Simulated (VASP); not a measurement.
Wanted: the native input for a VASP 6.6.1 run.

```
Task                   : single point
Functional             : PBE
Dispersion             : D3(BJ)
Potentials or basis    : VASP PAW PBE potentials, release 64 (Al, N)
Cutoff                 : 520 eV
k mesh                 : 9 × 9 × 1
Occupations            : gaussian, width 0.05 eV
Spin                   : no spin polarisation
Dipole correction      : yes
Further INCAR settings : ALGO = Normal; EDIFF = 1e-06; NBANDS = 16; NELMDL = -8
```

The structure of AlN lies in POSCAR:

```
AlN
1.0
    3.1210849907      0.0000000000      0.0000000000
   -1.5605424954      2.7029388893      0.0000000000
    0.0000000000      0.0000000000     17.5000000000
Al N
2 2
Direct
    0.3333333333      0.6666666667      0.2571428571
    1.2222222222     -0.2222222222      0.5600000000
    0.6666666667      0.3333333333      0.2571428571
    0.8888888889      0.1111111111      0.5600000000
```

The input as run:

INCAR

```
PREC = Accurate
ENCUT = 520
EDIFF = 1E-6
ISMEAR = 0
SIGMA = 0.05
LREAL = F
LASPH = T
NELM = 120
ALGO = Normal
ISIF = 2
LWAVE = F
LCHARG = T
LDIPOL = T
IDIPOL = 3
DIPOL = 0.5 0.5 0.409
GGA = PE
IVDW = 12
LELF = T
LVHAR = T
LVACPOTAV = T
NBANDS = 16
GGA_COMPAT = F
NELMDL = -8
```

KPOINTS

```
regular mesh
0
Gamma
  9 9 1
```

Potentials or basis: VASP PAW PBE potentials, release 64 (Al, N).

Command:

```bash
$ cat potpaw_PBE.64/Al/POTCAR potpaw_PBE.64/N/POTCAR > POTCAR
$ mpirun -np 1 vasp_std > vasp.out
```

It gave:

* Largest force: 0.032 eV/Å
* Band gap on the k mesh: 2.61 eV, indirect (least direct gap 3.33 eV)
* Dispersion energy per atom: -0.105 eV

Wall time 41 s on 1 thread of Intel(R) Xeon(R) 6975P-C (Granite Rapids) (shared host), peak memory 0.28 GiB.
